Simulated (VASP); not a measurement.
Write the native input for VASP 6.6.1 that does the following.

```
Task                   : single point
Functional             : PBE
Potentials or basis    : VASP PAW PBE potentials, release 64 (Y_sv)
Cutoff                 : 520 eV
k mesh                 : 11 × 11 × 11
Occupations            : fermi-dirac, width 0.1 eV
Spin                   : no spin polarisation
Dipole correction      : no
Further INCAR settings : ALGO = Normal; EDIFF = 1e-07; NBANDS = 18
```

The structure of Y lies in POSCAR:

```
Y
1.0
    0.0000000000      3.2371752837      3.2371752837
    3.2371752837      0.0000000000      3.2371752837
    3.2371752837      3.2371752837      0.0000000000
Y
2
Direct
   -0.1250000000     -0.1250000000     -0.1250000000
    0.1250000000      0.1250000000      0.1250000000
```

This isn't the form of Y at room conditions, which is hcp.

One way to write it, as run:

INCAR

```
PREC = Accurate
ENCUT = 520
EDIFF = 1E-7
ISMEAR = -1
SIGMA = 0.1
LREAL = False
LASPH = True
NELM = 80
ALGO = Normal
ISIF = 2
LWAVE = False
LCHARG = False
GGA = PE
NBANDS = 18
```

KPOINTS

```
Automatic mesh
0
Gamma
  11 11 11
```

Potentials or basis: VASP PAW PBE potentials, release 64 (Y_sv).

Run with:

```console
$ cat potpaw_PBE.64/Y_sv/POTCAR > POTCAR
$ mpirun -np 1 vasp_std > vasp.out
```

Results of the run:

The pressure is 3.8 GPa and the band gap on the k mesh is zero (bands 11 and 12 overlap by 0.90 eV).

Caveat: the cell stands under pressure.

It took 120 s on 1 thread of Oxide Virtual Turin-like Processor (shared host), peak memory 0.21 GiB.
